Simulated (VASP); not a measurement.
A run of VASP 6.6.1 is set up as follows.

Contents of INCAR:

```
ALGO     = Normal         # electronic algorithm
EDIFF    = 1E-7           # SCF threshold, eV
EDIFFG   = -0.01          # ionic threshold
ENCUT    = 500            # plane-wave cutoff, eV
GGA      = PE             # functional
GGA_COMPAT= False        
IBRION   = 2              # ionic algorithm
ISIF     = 3              # what is computed and relaxed
ISMEAR   = 0              # smearing method
LASPH    = True           # aspherical terms in the spheres
LCHARG   = False          # write CHGCAR
LMAXMIX  = 6              # l up to which the mixer works
LREAL    = False          # projectors in reciprocal space
LWAVE    = False          # write WAVECAR
NELM     = 200            # most SCF steps
NELMIN   = 4            
NSW      = 100            # ionic steps
PREC     = Accurate       # precision mode
SIGMA    = 0.1            # smearing width, eV
```

The input KPOINTS:

```
k-points
0
Gamma
  6 6 10
```

The input POSCAR:

```
La2S
1.0
    6.8376420947      0.0000000000      0.0000000000
    0.0000000000      6.8376420947      0.0000000000
    0.0000000000      0.0000000000      4.1891103979
La S
4 2
Direct
    0.2933730927      0.2933730927      0.0000000000
    0.2066269073      0.7933730927      0.5000000000
    0.7933730927      0.2066269073      0.5000000000
    0.7066269073      0.7066269073      0.0000000000
    0.0000000000      0.0000000000      0.0000000000
    0.5000000000      0.5000000000      0.5000000000
```

Potentials or basis: VASP PAW PBE potentials, release 64 (La, S).

Command:

```console
$ cat potpaw_PBE.64/La/POTCAR potpaw_PBE.64/S/POTCAR > POTCAR
$ mpirun -np 1 vasp_std > vasp.out
```

Task: Estimate the relaxed volume.

Result: 32.66 Å³/atom.

Task: Predict the band gap on the k mesh.

Result: Zero (bands 28 and 29 overlap by 0.64 eV).

Task: Predict the space group after relaxing (to 0.1 Å).

Result: P4_2/mnm (No. 136).

Task: What does it give for the relaxed cell?

Result: a = 6.886 Å, b = 6.886 Å, c = 4.133 Å, α = 90.00°, β = 90.00°, γ = 90.00°.

Final structure:
```
La S
1.0
     6.88559    0.00000    0.00000
     0.00000    6.88559    0.00000
     0.00000    0.00000    4.13317
La S
4 2
Direct
  0.29207 0.29207 0.00000
  0.20793 0.79207 0.50000
  0.79207 0.20793 0.50000
  0.70793 0.70793 0.00000
  0.00000 0.00000 0.00000
  0.50000 0.50000 0.50000
```

Caveat: spin-orbit coupling is left out, which moves the levels of the heavy elements.

A run of the PBE cell relaxation behind this (6 atoms in its input) needed 21 min on one MPI rank of Intel Xeon 6975P-C (Granite Rapids). The host was shared, so the time is rough.
